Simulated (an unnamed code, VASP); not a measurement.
# One calculation of Sc, two programs

```
Sc
1.0
     0.00000    2.27050    2.32726
     2.27050    0.00000    2.32726
     2.27050    2.27050    0.00000
Sc
1
Direct
  0.00000 0.00000 0.00000
```

Change from the starting cell: strain +0.000 along x and y, +0.025 along z, atoms carried along.

Alike in both runs: task single point; functional r2SCAN; k mesh 18 × 18 × 18; occupations gaussian, width 0.15 eV; no spin polarisation.

|  | VASP | unnamed code |
| --- | --- | --- |
| version | VASP 6.6.1 | unnamed code |
| potentials or method | VASP PAW PBE potentials, release 64 (Sc_sv) | scalar-relativistic, plane waves, PAW |
| plane-wave cutoff (eV) | 520 | 500 |
| valence electrons in the cell | 11 | 11 |

```tsv
	VASP	unnamed code	unnamed code less VASP
gap on the k mesh at the Fermi level (eV)	none	none	-
pressure (GPa)	2.8	2.5	-0.21
traceless stress, the component that is largest in VASP (GPa)	-0.25	-0.25	+0.002
```

VASP's potentials were made for PBE, not for r2SCAN. A gap of «none» marks a metal or a gap that the smearing closes.

Run times:

|  | VASP | unnamed code |
| --- | --- | --- |
| wall time | not given | 9.9 s |
| run on | 1 core | 1 thread |
| processor | Intel Xeon 6975P-C (Granite Rapids) | Arm Neoverse V2 |
| launch command | `mpirun -np 1 vasp_std > vasp.out` | `dft run input.yaml --threads 1 --pin off --max-ram 2560MiB --backend cpu --events-out ev --progress --plain --runs-dir out` |

Each time is that of a single run on a host shared with other jobs, which can slow it. A run may also have computed things that aren't shown. The unnamed code was a development build.
